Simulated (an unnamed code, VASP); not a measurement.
# One calculation of Be2H3, two programs

File INCAR:

```
PREC = Accurate
ENCUT = 600
EDIFF = 1E-7
ISMEAR = 0
SIGMA = 0.1
LREAL = False
LASPH = True
NELM = 60
ALGO = Normal
ISIF = 3
LWAVE = False
LCHARG = False
GGA = PE
IBRION = 2
NSW = 90
EDIFFG = -0.04
```

The input KPOINTS:

```
regular mesh
0
Gamma
  6 6 6
```

The input POSCAR:

```
Be2H3
1.0
    1.7841643100      1.0300877500      3.2598775800
   -1.7841643100      1.0300877500      3.2598775800
    0.0000000000     -2.0601754900      3.2598775800
Be H
2 3
Direct
    0.5725774400      0.5725774400      0.5725774400
    0.3880372600      0.3880372600      0.3880372600
    0.0247165200      0.3401989400      0.0247165200
    0.0247165200      0.0247165200      0.3401989400
    0.3401989400      0.0247165200      0.0247165200
```

Input for the unnamed code:

```yaml
crystal:
  lattice:
    - [1.78416431, 1.03008775, 3.25987758]
    - [-1.78416431, 1.03008775, 3.25987758]
    - [0.0, -2.06017549, 3.25987758]
  atoms:
    - { symbol: Be, position: [0.57257744, 0.57257744, 0.57257744] }
    - { symbol: Be, position: [0.38803726, 0.38803726, 0.38803726] }
    - { symbol: H, position: [0.02471652, 0.34019894, 0.02471652] }
    - { symbol: H, position: [0.02471652, 0.02471652, 0.34019894] }
    - { symbol: H, position: [0.34019894, 0.02471652, 0.02471652] }
basis:
  ecutwfc: 420
kpoints:
  mp_grid: { grid: [6, 6, 6] }
hamiltonian:
  xc: pbe
scf:
  occupations: { method: gaussian, width: 0.1 }
  lower_state_search: "off"
output:
  forces: true
  stress: true
  eigenvalues: true
relax:
  adjacent_minimum: "off"
  f_tol: 0.04
  max_steps: 70
  cell: { stress_tol: 0.4 }
```

Alike in both runs: task relaxation of cell and atoms; functional PBE; k mesh 6 × 6 × 6; occupations gaussian, width 0.1 eV; no spin polarisation.

```csv
,VASP,unnamed code
version,VASP 6.6.1,unnamed code
potentials or method,"VASP PAW PBE potentials, release 64 (Be, H), cutoff 600 eV","scalar-relativistic, plane waves, PAW"
valence electrons in the cell,7,7
```

VASP gave:

| Property | Result |
| --- | --- |
| gap on the k mesh at the Fermi level, each at its own relaxed structure (eV) | none |
| relaxed volume (Å³/atom) | 5.72 |
| relaxed cell length with the largest relative difference (Å) | 4.076 |

**Question.** What did the unnamed code give for the same quantities?

**Answer.** gap on the k mesh at the Fermi level, each at its own relaxed structure (eV): none; relaxed volume (Å³/atom): 7.21; relaxed cell length with the largest relative difference (Å): 3.731.

A gap of «none» marks a metal or a gap that the smearing closes. One of these differences is far larger than is usual between the two programs; its cause wasn't traced.

Noted on VASP's run: the volume moved by over 15 %.

Run times:

|  | unnamed code | VASP |
| --- | --- | --- |
| wall time | 18 s | not given |
| run on | 1 thread | 1 core |
| processor | Arm Neoverse V2 | Intel Xeon Platinum 8488C (Sapphire Rapids) |
| launch command | `dft run input.yaml --threads 1 --pin off --max-ram 2560MiB --backend cpu --events-out ev --progress --plain --runs-dir out` | `mpirun -np 1 vasp_std > vasp.out` |

Each run was timed once on a shared host, so it is rough. The unnamed code's time covers its whole relaxation, of 13 steps. The unnamed code was a development build.
